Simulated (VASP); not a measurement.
# Fe (P6/mmm) in VASP: a series of runs

The runs below take Fe through single point, relaxation of cell and atoms, with PBEsol.

All numbers are computed with VASP 6.6.1; they aren't measurements. Logs are shortened: lines on timing, memory, paths and dates and some standing lists are left out, and cuts for length are marked.

**1. The cell of the first run**

The structure is hexagonal, space group P6/mmm (No. 191). The conventional cell has a = 3.809 Å, b = 3.809 Å, c = 2.393 Å, α = 90.00°, β = 90.00°, γ = 120.00°. Within 3.2 Å of Fe (site symmetry 6/mmm) lie 14 Fe at 2.39 to 2.50 Å. Within 2.9 Å of Fe (site symmetry -6m2) lie 11 Fe at 2.20 to 2.50 Å.

This isn't the form of Fe at room conditions, which is bcc.

**2. Single point, PBEsol**

The input, INCAR:

```
ALGO     = Normal         # electronic algorithm
EDIFF    = 1E-7           # SCF threshold, eV
ENCUT    = 520            # plane-wave cutoff, eV
GGA      = PS             # functional
ISIF     = 2              # what is computed and relaxed
ISMEAR   = -1             # smearing method
LASPH    = True           # aspherical terms in the spheres
LCHARG   = True           # write CHGCAR
LELF     = True           # ELF
LREAL    = False          # projectors in reciprocal space
LVHAR    = True         
LWAVE    = False          # write WAVECAR
NBANDS   = 19             # bands
NELM     = 100            # most SCF steps
PREC     = Accurate       # precision mode
SIGMA    = 0.1            # smearing width, eV
```

The input, KPOINTS:

```
k-points
0
Gamma
  13 13 17
```

The input, POSCAR:

```
Fe
1.0
    3.8094953719      0.0000000000      0.0000000000
   -1.9047476859      3.2991197677      0.0000000000
    0.0000000000      0.0000000000      2.3929989098
Fe
3
Direct
    1.0000000000      1.0000000000      0.0000000000
    0.3333333333      0.6666666667      0.5000000000
    0.6666666667      0.3333333333      0.5000000000
```

Potentials or basis: VASP PAW PBE potentials, release 64 (Fe).

On the command line:

```
> cat potpaw_PBE.64/Fe/POTCAR > POTCAR
> mpirun -np 1 vasp_std > vasp.out
```

OUTCAR:

```text
EDIFF = 1E-7
   ENCUT = 520
   GGA = PS
   ISIF = 2
   ISMEAR = -1
   LASPH = True
   LREAL = False
   NELM = 100
   PREC = Accurate

 ion  position               nearest neighbor table
   1  0.000  0.000  0.000-   2 2.50   3 2.50   2 2.50   3 2.50   3 2.50   3 2.50   2 2.50   2 2.50
                             3 2.50   3 2.50   2 2.50   2 2.50
   2  0.333  0.667  0.500-   3 2.20   3 2.20   3 2.20   1 2.50   1 2.50   1 2.50   1 2.50   1 2.50
                             1 2.50
   3  0.667  0.333  0.500-   2 2.20   2 2.20   2 2.20   1 2.50   1 2.50   1 2.50   1 2.50   1 2.50
                             1 2.50

  LATTYP: Found a hexagonal cell.
 ALAT       =     3.8094953719
 C/A-ratio  =     0.6281669030

  Lattice vectors:

 A1 = (   3.8094953719,   0.0000000000,   0.0000000000)
 A2 = (  -1.9047476859,   3.2991197677,   0.0000000000)
 A3 = (   0.0000000000,   0.0000000000,   2.3929989098)

Analysis of symmetry for initial positions (statically):
=====================================================================
 Subroutine PRICEL returns:
 Original cell was already a primitive cell.

 Routine SETGRP: Setting up the symmetry group for a
 hexagonal supercell.

 Subroutine GETGRP returns: Found 24 space group operations
 (whereof 24 operations were pure point group operations)
 out of a pool of 24 trial point group operations.

The static configuration has the point symmetry D_6h.

Analysis of symmetry for dynamics (positions and initial velocities):
=====================================================================
 Subroutine PRICEL returns:
 Original cell was already a primitive cell.

 Routine SETGRP: Setting up the symmetry group for a
 hexagonal supercell.

 Subroutine GETGRP returns: Found 24 space group operations
 (whereof 24 operations were pure point group operations)
 out of a pool of 24 trial point group operations.

The dynamic configuration has the point symmetry D_6h.

 Subroutine INISYM returns: Found 24 space group operations
 (whereof 24 operations are pure point group operations),
 and found     1 'primitive' translations

----------------------------------------------------------------------------------------

                                     Primitive cell

  volume of cell :      30.0752
[... 85 lines left out ...]
   ISPIN  =      1    spin polarized calculation?
   LNONCOLLINEAR =      F non collinear calculations
   LSORBIT =      F    spin-orbit coupling
   LASPH  =      T    aspherical Exc in radial PAW
   ENCUT  =  520.0 eV  38.22 Ry    6.18 a.u.   7.08  7.08  4.45*2*pi/ulx,y,z
   NELM   =    100;   NELMIN=  2; NELMDL= -5     # of ELM steps
   EDIFF  = 0.1E-06   stopping-criterion for ELM
   LREAL  =      F    real-space projection
   EDIFFG = 0.1E-05   stopping-criterion for IOM
   NSW    =      0    number of steps for IOM
   IBRION =     -1    ionic relax: 0-MD 1-quasi-New 2-CG
   NFREE  =      0    steps in history (QN), initial steepest desc. (CG)
   ISIF   =      2    stress and relaxation
   ISYM   =      2    0-nonsym 1-usesym 2-fastsym
   POTIM  = 0.5000    time-step for ionic-motion
   TEBEG  =    0.0;   TEEND  =   0.0 temperature during run
   PSTRESS=    0.0 pullay stress
   NELECT =      24.0000    total number of electrons
   NUPDOWN=      -1.0000    fix difference up-down
   EMIN   =  10.00;   EMAX   =-10.00  energy-range for DOS
   EFERMI =   0.00;   METHOD = LEGACY
   ISMEAR =    -1;   SIGMA  =   0.10  broadening in eV -4-tet -1-fermi 0-gaus
   EFERMI_NEDOS =   21; number of points for ismear=-14 and -15
   IALGO  =     38    algorithm
   IMIX   =      4    mixing-type and parameters
     AMIX     =   0.40;   BMIX     =  1.00
     AMIX_MAG =   1.60;   BMIX_MAG =  1.00
  volume/ion in A,a.u.               =      10.03        67.65
  Fermi-wavevector in a.u.,A,eV,Ry     =   1.518481  2.869512 31.372085  2.305783
  Thomas-Fermi vector in A             =   2.627596
   LORBIT       =      0    0 simple, 1 ext, 2 COOP (PROOUT), +10 PAW based schemes
   GGA     = PS    functional components
   LHFCALC =     F    Hartree Fock is set to
   AEXX    =    0.0000 exact exchange contribution
   IVDW    =     0    specifies the selected vdW correction
   LEPSILON=     F    determine dielectric tensor
   LRPA    =     F    only Hartree local field effects (RPA)
 non-spin polarized calculation
  energy-cutoff  :      520.00
  volume of cell :       30.08
 maximum number of plane-waves:       826
   NGX = 15   NGY = 15   NGZ =  9

 number of electron      24.0000013 magnetization

 Free energy of the ion-electron system (eV)
  ---------------------------------------------------
  ext. energy  EPLUGINS =         0.00000000
  ---------------------------------------------------
  free energy    TOTEN  =       -26.34611165 eV

  energy without entropy =      -26.17589056  energy(sigma->0) =      -26.26100111

 E-fermi :   7.0674     XC(G=0): -14.0349

 val. band max:        7.0649236686   @ k =   0.1538   0.0769   0.1176
 cond. band min:       7.0679923129   @ k =   0.2308   0.0769   0.0000
 fundamental gap:      0.0030686443
 Fermi energy:         7.0674296974

 k-point     1 :       0.0000    0.0000    0.0000
  band No.  band energies     occupation
      1      -2.1024      2.00000
      2       2.4402      2.00000
      3       4.0784      2.00000
      4       4.0784      2.00000
      5       4.1090      2.00000
      6       4.1090      2.00000
[... 505 lines left out ...]
      6       4.7164      2.00000
[... 11 lines left out ...]
     18      12.8103      0.00000
     19      16.3712      0.00000

 [... further k-points ...]

------------------------ aborting loop because EDIFF is reached ----------------------------------------

  FORCE on cell =-STRESS in cart. coord.  units (eV):
  Direction    XX          YY          ZZ          XY          YZ          ZX
  --------------------------------------------------------------------------------------
  -------------------------------------------------------------------------------------
  Total       -0.0839690     -0.0839690     -0.1400665     -0.0000000     -0.0000000      0.0000000
  in kB       -4.4732320     -4.4732320     -7.4616836     -0.0000000     -0.0000000      0.0000000
  external PRESSURE =      -5.4693826 kB  Pullay stress =       0.0000000 kB

 VOLUME and BASIS-vectors are now :
 -----------------------------------------------------------------------------
  energy-cutoff  :      520.00
  volume of cell :       30.08
      direct lattice vectors                 reciprocal lattice vectors
     3.809495372  0.000000000  0.000000000     0.262501960  0.151555577  0.000000000
    -1.904747686  3.299119768  0.000000000     0.000000000  0.303111154  0.000000000
     0.000000000  0.000000000  2.392998910     0.000000000  0.000000000  0.417885690

 POSITION                                       TOTAL-FORCE (eV/Angst)
 -----------------------------------------------------------------------------------
      0.00000      0.00000      0.00000        -0.000000      0.000000      0.000000
     -0.00000      2.19941      1.19650        -0.000000      0.000000      0.000000
      1.90475      1.09971      1.19650         0.000000     -0.000000      0.000000
 -----------------------------------------------------------------------------------
    total drift:                                0.000000      0.000000     -0.000000

  FREE ENERGIE OF THE ION-ELECTRON SYSTEM (eV)
  ---------------------------------------------------
  free  energy   TOTEN  =       -26.3461116539 eV

  energy  without entropy=      -26.1758905595  energy(sigma->0) =      -26.26100111
```

Run time: 2.4 min. Hardware: 1 thread of Intel Xeon 8259CL, shared host; peak memory 0.21 GiB.

What came out:

```
Free energy            : -26.3461 eV
Pressure               : -0.5 GPa
Band gap on the k mesh : zero (bands 12 and 13 overlap by 1.52 eV)
```

Stress tensor (GPa, compression positive):
```
-0.45  0.00  0.00
 0.00 -0.45  0.00
 0.00  0.00 -0.75
```

Levels at points of the mesh, in eV from the Fermi level:
```tsv
k point	band 8	band 9	band 10	band 11	band 12	band 13	band 14	band 15	band 16	band 17
(0.00, 0.00, 0.00)	-1.87	-1.40	-1.40	-0.91	-0.91	-0.82	-0.82	1.01	1.01	8.13
```

Caveat: the PAW data sets were made with another functional, which shifts forces and pressure a little; the run has no spin polarisation.

**3. Relaxation of cell and atoms, PBEsol**

This run uses another cell than the first one, of 11.78 Å³/atom.

The input, INCAR:

```
ALGO = Normal
EDIFF = 1E-6
EDIFFG = -0.01
ENCUT = 600
GGA = PS
IBRION = 2
ISIF = 3
ISMEAR = -1
LASPH = True
LCHARG = False
LREAL = False
LWAVE = False
NELM = 60
NSW = 80
PREC = Accurate
SIGMA = 0.1
```

The input, KPOINTS:

```
k-points
0
Gamma
  9 9 13
```

The input, POSCAR:

```
Fe
1.0
    4.0524593180      0.0000000000      0.0000000000
   -2.0262296590      3.5095327172      0.0000000000
    0.0000000000      0.0000000000      2.4841575619
Fe
3
Direct
    0.0000000000      0.0000000000      0.0000000000
    0.3333333333      0.6666666667      0.5000000000
    0.6666666667      0.3333333333      0.5000000000
```

Potentials or basis: VASP PAW PBE potentials, release 64 (Fe).

On the command line:

```
> cat potpaw_PBE.64/Fe/POTCAR > POTCAR
> mpirun -np 1 vasp_std > vasp.out
```

Run time: 7.8 min. Hardware: 1 thread of Intel Xeon 8259CL, shared host; peak memory 0.2 GiB.

It converged, with:

```
Free energy                           : -26.3466 eV
Relaxed volume                        : 10.00 Å³/atom
Relaxed cell                          : a = 3.807 Å, b = 3.807 Å, c = 2.392 Å, α = 90.00°, β = 90.00°, γ = 120.00°
Space group after relaxing (to 0.1 Å) : P6/mmm (No. 191)
Energy gained by relaxing             : 227.6 meV/atom
Ionic steps                           : 9
Pressure after relaxing               : 0.0 GPa
Band gap on the k mesh                : zero (bands 12 and 13 overlap by 1.49 eV)
```

Step by step:
```
step  energy change (eV)  largest force (eV/Å)  pressure (GPa)  volume (Å³)
   1              0.0000                0.0000          -34.07        35.33
   2              1.0804                0.0000          114.66        24.00
   3             -0.6774                0.0000           -2.72        30.28
   4             -0.6801                0.0000           -0.63        30.06
   5             -0.6803                0.0000            0.36        29.96
   6             -0.6827                0.0000            0.21        30.00
   7             -0.6828                0.0000            0.24        29.99
   8             -0.6828                0.0000           -0.33        30.05
   9             -0.6828                0.0000            0.02        30.01
```

Final structure:
```cif
data_structure
_symmetry_space_group_name_H-M 'P 1'
_symmetry_Int_Tables_number 1
_cell_length_a 3.8066
_cell_length_b 3.8066
_cell_length_c 2.3917
_cell_angle_alpha 90.000
_cell_angle_beta 90.000
_cell_angle_gamma 120.000
_cell_volume 30.01
loop_
_atom_site_label
_atom_site_type_symbol
_atom_site_fract_x
_atom_site_fract_y
_atom_site_fract_z
_atom_site_occupancy
Fe1 Fe 0.00000 0.00000 0.00000 1
Fe2 Fe 0.33333 0.66667 0.50000 1
Fe3 Fe 0.66667 0.33333 0.50000 1
```

Levels at points of the mesh, in eV from the Fermi level:
```
           k point  band 9  band 10  band 11  band 12  band 13  band 14  band 15  band 16
(0.00, 0.00, 0.00)   -1.41    -1.41    -0.91    -0.91    -0.83    -0.83     1.01     1.01
```

Caveat: the volume moved by over 15 % at a fixed basis, so the end points are rough; the PAW data sets were made with another functional, which shifts forces and pressure a little; the run has no spin polarisation. Spin polarisation is off, so any magnetic state and its effect on volume and gap are missing.
